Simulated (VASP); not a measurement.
# La (Fd-3m) in VASP: further runs

The runs below take La through relaxation of cell and atoms, with PBE.

Everything below comes from runs of VASP 6.6.1. Logs are shortened: lines on timing, memory, paths and dates and some standing lists are left out, and cuts for length are marked.

### Step 1. The cell of the first run

It takes space group Fd-3m (No. 227, cubic). Conventional cell: a = 5.370 Å, b = 5.370 Å, c = 5.370 Å, α = 90.00°, β = 90.00°, γ = 90.00°. La (site symmetry -43m) has 4 La at 2.33 Å within 3.1 Å.

This isn't the form of La at room conditions, which is double hcp.

### Step 2. Relaxation of cell and atoms, PBE, target pressure 65 GPa, at which the enthalpy is minimised

Input file INCAR:

```
PREC = Accurate
ENCUT = 600
EDIFF = 1E-7
ISMEAR = -1
SIGMA = 0.05
LREAL = F
LASPH = T
NELM = 60
ALGO = Normal
ISIF = 3
LWAVE = F
LCHARG = F
GGA = PE
IBRION = 2
NSW = 60
EDIFFG = -0.005
PSTRESS = 650.0
```

Input file KPOINTS:

```
Automatic mesh
0
Gamma
  12 12 12
```

Input file POSCAR:

```
La
1.0
    0.0000000000      2.6847865549      2.6847865549
    2.6847865549      0.0000000000      2.6847865549
    2.6847865549      2.6847865549      0.0000000000
La
2
Direct
   -0.1250000000     -0.1250000000     -0.1250000000
    0.1250000000      0.1250000000      0.1250000000
```

Potentials or basis: VASP PAW PBE potentials, release 64 (La).

Run with:

```bash
$ cat potpaw_PBE.64/La/POTCAR > POTCAR
$ mpirun -np 1 vasp_std > vasp.out
```

OUTCAR:

```text
PREC = Accurate
   ENCUT = 600
   EDIFF = 1E-7
   ISMEAR = -1
   LREAL = F
   LASPH = T
   NELM = 60
   ISIF = 3
   GGA = PE
   IBRION = 2
   NSW = 60
   EDIFFG = -0.005
   PSTRESS = 650.0

 ion  position               nearest neighbor table
   1  0.875  0.875  0.875-   2 2.33   2 2.33   2 2.33   2 2.33
   2  0.125  0.125  0.125-   1 2.33   1 2.33   1 2.33   1 2.33

  LATTYP: Found a face centered cubic cell.
 ALAT       =     5.3695731098

  Lattice vectors:

 A1 = (   0.0000000000,   2.6847865549,   2.6847865549)
 A2 = (   2.6847865549,   0.0000000000,   2.6847865549)
 A3 = (   2.6847865549,   2.6847865549,   0.0000000000)

Analysis of symmetry for initial positions (statically):
=====================================================================
 Subroutine PRICEL returns:
 Original cell was already a primitive cell.

 Routine SETGRP: Setting up the symmetry group for a
 face centered cubic supercell.

 Subroutine GETGRP returns: Found 48 space group operations
 (whereof 12 operations were pure point group operations)
 out of a pool of 48 trial point group operations.

The static configuration has the point symmetry D_3d.
 The point group associated with its full space group is O_h .

Analysis of symmetry for dynamics (positions and initial velocities):
=====================================================================
 Subroutine PRICEL returns:
 Original cell was already a primitive cell.

 Routine SETGRP: Setting up the symmetry group for a
 face centered cubic supercell.

 Subroutine GETGRP returns: Found 48 space group operations
 (whereof 12 operations were pure point group operations)
 out of a pool of 48 trial point group operations.

The dynamic configuration has the point symmetry D_3d.
 The point group associated with its full space group is O_h .

 Subroutine INISYM returns: Found 48 space group operations
 (whereof 12 operations are pure point group operations),
 and found     1 'primitive' translations

----------------------------------------------------------------------------------------

                                     Primitive cell

  volume of cell :      38.7043

  direct lattice vectors                    reciprocal lattice vectors
     0.000000000  2.684786555  2.684786555    -0.186234544  0.186234544  0.186234544
     2.684786555  0.000000000  2.684786555     0.186234544 -0.186234544  0.186234544
     2.684786555  2.684786555  0.000000000     0.186234544  0.186234544 -0.186234544

  length of vectors
     3.796861558  3.796861558  3.796861558     0.322567692  0.322567692  0.322567692

  position of ions in fractional coordinates (direct lattice)
     0.875000000  0.875000000  0.875000000
     0.125000000  0.125000000  0.125000000

  ion indices of the primitive-cell ions
   primitive index   ion index
                 1           1
                 2           2

----------------------------------------------------------------------------------------

 KPOINTS: Automatic mesh

Automatic generation of k-mesh.
 Grid dimensions read from file:
 generate k-points for:   12   12   12

 Generating k-lattice:

  Cartesian coordinates                     Fractional coordinates (reciprocal lattice)
    -0.015519545  0.015519545  0.015519545     0.083333333  0.000000000  0.000000000
     0.015519545 -0.015519545  0.015519545     0.000000000  0.083333333  0.000000000
     0.015519545  0.015519545 -0.015519545     0.000000000  0.000000000  0.083333333

  Length of vectors
     0.026880641  0.026880641  0.026880641

  Shift w.r.t. Gamma in fractional coordinates (k-lattice)
     0.000000000  0.000000000  0.000000000

 Subroutine IBZKPT returns following result:
 ===========================================

 Found     72 irreducible k-points:

 Following reciprocal coordinates:
            Coordinates               Weight
  0.000000  0.000000  0.000000      1.000000
  0.083333  0.000000  0.000000      8.000000
  0.166667  0.000000  0.000000      8.000000
  0.250000  0.000000  0.000000      8.000000
  0.333333  0.000000  0.000000      8.000000
  0.416667  0.000000  0.000000      8.000000
[... 16 lines left out ...]
  0.500000  0.166667  0.000000     24.000000
 -0.416667  0.166667  0.000000     24.000000
 [... further k-points ...]
   k-points           NKPTS =     72   k-points in BZ     NKDIM =     72   number of bands    NBANDS=     15
   number of dos      NEDOS =    301   number of ions     NIONS =      2
   total plane-waves  NPLWV =  27000
   dimension x,y,z NGX =    30 NGY =   30 NGZ =   30
   dimension x,y,z NGXF=    60 NGYF=   60 NGZF=   60
   ions per type =               2
   NGX,Y,Z   is equivalent  to a cutoff of  13.14, 13.14, 13.14 a.u.
   NGXF,Y,Z  is equivalent  to a cutoff of  26.27, 26.27, 26.27 a.u.
 SYSTEM =  unknown system
   PREC   = accura    normal or accurate (medium, high low for compatibility)
   ISTART =      0    job   : 0-new  1-cont  2-samecut
   ICHARG =      2    charge: 1-file 2-atom 10-const
   ISPIN  =      1    spin polarized calculation?
   LNONCOLLINEAR =      F non collinear calculations
   LSORBIT =      F    spin-orbit coupling
   LASPH  =      T    aspherical Exc in radial PAW
   ENCUT  =  600.0 eV  44.10 Ry    6.64 a.u.   7.58  7.58  7.58*2*pi/ulx,y,z
   NELM   =     60;   NELMIN=  2; NELMDL= -5     # of ELM steps
   EDIFF  = 0.1E-06   stopping-criterion for ELM
   LREAL  =      F    real-space projection
   EDIFFG = -.5E-02   stopping-criterion for IOM
   NSW    =     60    number of steps for IOM
   IBRION =      2    ionic relax: 0-MD 1-quasi-New 2-CG
   NFREE  =      1    steps in history (QN), initial steepest desc. (CG)
   ISIF   =      3    stress and relaxation
   ISYM   =      2    0-nonsym 1-usesym 2-fastsym
   POTIM  = 0.5000    time-step for ionic-motion
   TEBEG  =    0.0;   TEEND  =   0.0 temperature during run
   PSTRESS=  650.0 pullay stress
   NELECT =      22.0000    total number of electrons
   NUPDOWN=      -1.0000    fix difference up-down
   EMIN   =  10.00;   EMAX   =-10.00  energy-range for DOS
   EFERMI =   0.00;   METHOD = LEGACY
   ISMEAR =    -1;   SIGMA  =   0.05  broadening in eV -4-tet -1-fermi 0-gaus
   EFERMI_NEDOS =   21; number of points for ismear=-14 and -15
   IALGO  =     38    algorithm
   IMIX   =      4    mixing-type and parameters
     AMIX     =   0.40;   BMIX     =  1.00
     AMIX_MAG =   1.60;   BMIX_MAG =  1.00
  volume/ion in A,a.u.               =      19.35       130.59
  Fermi-wavevector in a.u.,A,eV,Ry     =   1.356113  2.562682 25.021701  1.839043
  Thomas-Fermi vector in A             =   2.483144
   LORBIT       =      0    0 simple, 1 ext, 2 COOP (PROOUT), +10 PAW based schemes
   GGA     = PE    functional components
   LHFCALC =     F    Hartree Fock is set to
   AEXX    =    0.0000 exact exchange contribution
   IVDW    =     0    specifies the selected vdW correction
   LEPSILON=     F    determine dielectric tensor
   LRPA    =     F    only Hartree local field effects (RPA)
 conjugate gradient relaxation of ions
 non-spin polarized calculation
  energy-cutoff  :      600.00
  volume of cell :       38.70
 maximum number of plane-waves:      1308
   NGX = 15   NGY = 15   NGZ = 15

--------------------------------------- Ionic step        1  -------------------------------------------

 number of electron      22.0000001 magnetization

 Free energy of the ion-electron system (eV)
  ---------------------------------------------------
  ext. energy  EPLUGINS =         0.00000000
  ---------------------------------------------------
  free energy    TOTEN  =         1.32906446 eV

  energy without entropy =        1.33616312  energy(sigma->0) =        1.33261379

------------------------ aborting loop because EDIFF is reached ----------------------------------------

  FORCE on cell =-STRESS in cart. coord.  units (eV):
  Direction    XX          YY          ZZ          XY          YZ          ZX
  --------------------------------------------------------------------------------------
  -------------------------------------------------------------------------------------
  Total       36.4267279     36.4267279     36.4267279     -0.0000000      0.0000000      0.0000000
  in kB     1507.8962324   1507.8962324   1507.8962324     -0.0000000      0.0000000      0.0000000
  external PRESSURE =     857.8962324 kB  Pullay stress =     650.0000000 kB
[... 23 lines left out ...]
  enthalpy is  TOTEN    =        17.0313207870 eV   P V=       15.7022563301

--------------------------------------- Ionic step        2  -------------------------------------------

 number of electron      21.9999981 magnetization

 E-fermi :   3.1870     XC(G=0):  -7.2830

 val. band max:        3.1866570871   @ k =   0.2500   0.1667   0.0833
 cond. band min:       3.1962313303   @ k =   0.3333   0.1667   0.0833
 fundamental gap:      0.0095742433
 Fermi energy:         3.1870339759

 k-point     1 :       0.0000    0.0000    0.0000
  band No.  band energies     occupation
      1     -30.3733      2.00000
      2     -30.0964      2.00000
      3     -14.2712      2.00000
      4     -14.2712      2.00000
      5     -14.2712      2.00000
      6     -13.6375      2.00000
      7     -13.6375      2.00000
      8     -13.6375      2.00000
      9       0.9586      2.00000
     10       3.1238      1.55952
     11       3.1238      1.55952
     12       3.6897      0.00009
     13       3.6897      0.00009
     14       3.6897      0.00009
     15       4.2053      0.00000
[... 397 lines left out ...]
 k-point    24 :      -0.4167    0.1667    0.0000
  band No.  band energies     occupation
      1     -30.2943      2.00000
      2     -30.1784      2.00000
      3     -14.3969      2.00000
      4     -14.3556      2.00000
      5     -14.1782      2.00000
      6     -13.7327      2.00000
      7     -13.5432      2.00000
      8     -13.5036      2.00000
      9       2.4925      2.00000
     10       2.7236      1.99981
     11       3.0427      1.89431
     12       3.0641      1.84241
     13       3.5617      0.00111
     14       3.7230      0.00004
     15       4.2112      0.00000

 [... further k-points ...]

------------------------ aborting loop because EDIFF is reached ----------------------------------------

  FORCE on cell =-STRESS in cart. coord.  units (eV):
  Direction    XX          YY          ZZ          XY          YZ          ZX
  --------------------------------------------------------------------------------------
  -------------------------------------------------------------------------------------
  Total       -2.6529728     -2.6529728     -2.6529728      0.0000000      0.0000000      0.0000000
  in kB      -32.5458517    -32.5458517    -32.5458517      0.0000000      0.0000000      0.0000000
  external PRESSURE =    -682.5458517 kB  Pullay stress =     650.0000000 kB
[... 213 lines left out ...]
  enthalpy is  TOTEN    =        15.0234699537 eV   P V=       18.9656408962

--------------------------------------- Ionic step        8  -------------------------------------------

 number of electron      21.9999998 magnetization

 Free energy of the ion-electron system (eV)
  ---------------------------------------------------
  ext. energy  EPLUGINS =         0.00000000
  ---------------------------------------------------
  free energy    TOTEN  =        -4.23485558 eV

  energy without entropy =       -4.22836637  energy(sigma->0) =       -4.23161097

 E-fermi :  12.1751     XC(G=0): -11.2273

 val. band max:       12.1715833790   @ k =  -0.3333   0.5000   0.1667
 cond. band min:      12.1803654824   @ k =   0.4167   0.3333   0.0000
 fundamental gap:      0.0087821034
 Fermi energy:        12.1750530904

 k-point     1 :       0.0000    0.0000    0.0000
  band No.  band energies     occupation
      1     -22.3471      2.00000
      2     -16.9490      2.00000
      3      -6.2593      2.00000
      4      -6.2593      2.00000
      5      -6.2593      2.00000
      6      -2.1489      2.00000
      7      -2.1489      2.00000
      8      -2.1489      2.00000
      9       9.9250      2.00000
     10      11.0121      2.00000
     11      11.0121      2.00000
     12      13.3540      0.00000
     13      13.3540      0.00000
     14      13.3540      0.00000
     15      14.5749      0.00000
[... 397 lines left out ...]
 k-point    24 :      -0.4167    0.1667    0.0000
  band No.  band energies     occupation
      1     -21.1418      2.00000
      2     -19.0418      2.00000
      3      -7.4807      2.00000
      4      -7.0091      2.00000
      5      -5.2064      2.00000
      6      -1.5414      2.00000
      7      -0.7471      2.00000
      8       0.0561      2.00000
      9       9.7476      2.00000
     10      10.8003      2.00000
     11      11.1143      2.00000
     12      12.8372      0.00000
     13      12.9835      0.00000
     14      13.1597      0.00000
     15      14.4748      0.00000

 [... further k-points ...]

------------------------ aborting loop because EDIFF is reached ----------------------------------------

  FORCE on cell =-STRESS in cart. coord.  units (eV):
  Direction    XX          YY          ZZ          XY          YZ          ZX
  --------------------------------------------------------------------------------------
  -------------------------------------------------------------------------------------
  Total       19.2474823     19.2474823     19.2474823     -0.0000000     -0.0000000     -0.0000000
  in kB      649.9637537    649.9637537    649.9637537     -0.0000000     -0.0000000     -0.0000000
  external PRESSURE =      -0.0362463 kB  Pullay stress =     650.0000000 kB
[... 17 lines left out ...]
  FREE ENERGIE OF THE ION-ELECTRON SYSTEM (eV)
  ---------------------------------------------------
  free  energy   TOTEN  =        -4.2348555778 eV

  energy  without entropy=       -4.2283663688  energy(sigma->0) =       -4.23161097

  enthalpy is  TOTEN    =        15.0137000551 eV   P V=       19.2485556329

 reached required accuracy - stopping structural energy minimisation
```

Run time: 5.5 min. Hardware: 1 thread of Intel Xeon 6975P-C (Granite Rapids), shared host; peak memory 0.23 GiB.

Results:

```
Free energy                                                : -4.2349 eV
Relaxed volume                                             : 23.72 Å³/atom
Relaxed cell                                               : a = 4.064 Å, b = 4.064 Å, c = 4.064 Å, α = 60.00°, β = 60.00°, γ = 60.00°
Space group after relaxing (to 0.1 Å)                      : Fd-3m (No. 227)
Energy change on relaxing (the run minimises the enthalpy) : -2782.0 meV/atom
Ionic steps                                                : 8
Pressure after relaxing                                    : 65.0 GPa
Band gap on the k mesh                                     : zero (bands 11 and 12 overlap by 0.27 eV)
```

The path:
```
step  energy change (eV)  largest force (eV/Å)  pressure (GPa)  volume (Å³)
   1              0.0000                0.0000          150.79        38.70
   2             -7.7766                0.0000           -3.25       130.60
   3             -7.5926                0.0000           32.51        54.35
   4             -5.9757                0.0000           58.57        48.51
   5             -5.5540                0.0000           65.16        47.42
   6             -5.6291                0.0000           63.98        47.61
   7             -5.2712                0.0000           69.55        46.75
   8             -5.5639                0.0000           65.00        47.45
```

Final structure:
```
La
1.0
     0.00000    2.87335    2.87335
     2.87335    0.00000    2.87335
     2.87335    2.87335    0.00000
La
2
Direct
  0.87500 0.87500 0.87500
  0.12500 0.12500 0.12500
```

Caveat: the cell is relaxed towards a set pressure, so the run minimises the enthalpy, not the energy; the volume moved by over 15 % at a fixed basis, so the end points are rough; spin-orbit coupling is left out, which moves the levels of the heavy elements.

(Continued in part 2 of 2.)
